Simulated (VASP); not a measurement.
Here is a VASP 6.6.1 calculation.

INCAR

```
SYSTEM = MgS
PREC = Accurate ; ENCUT = 600
EDIFF = 1E-6 ; ISMEAR = 0
SIGMA = 0.02 ; LREAL = .False.
LASPH = .True. ; NELM = 120
ALGO = Normal ; ISIF = 2
LWAVE = .False. ; LCHARG = .False.
GGA = PS ; NBANDS = 16
GGA_COMPAT = .False.
```

The input KPOINTS:

```
regular mesh
0
Gamma
  6 4 6
  0 0 0
```

Contents of POSCAR:

```
MgS
1.0
    3.9962471987      0.0000000000      0.0000000000
    0.0000000000      5.6515469718      0.0000000000
    0.0000000000      0.0000000000      3.9962472064
Mg S
2 2
Direct
    0.0000000000      0.0000000000      0.0000000000
    0.5000000000      0.5000000000      0.4999970000
    0.5000000000      0.2500000000      0.0000000000
    0.0000000000      0.7500000000      0.4999970000
```

Potentials or basis: VASP PAW PBE potentials, release 64 (Mg, S).

Command:

```console
$ cat potpaw_PBE.64/Mg/POTCAR potpaw_PBE.64/S/POTCAR > POTCAR
$ mpirun -np 1 vasp_std > vasp.out
```

Question: Estimate the band gap on the k mesh.

Answer: 3.32 eV.

Question: What does it give for the pressure?

Answer: -0.1 GPa.

Caveat: the PAW data sets were made with another functional, which shifts forces and pressure a little. A k mesh can miss the band edges.

Time and hardware: the PBEsol single point behind this (4 atoms in its input) needed 47 s of wall time on one MPI rank of Intel Xeon (Emerald Rapids). The host was shared with other jobs.
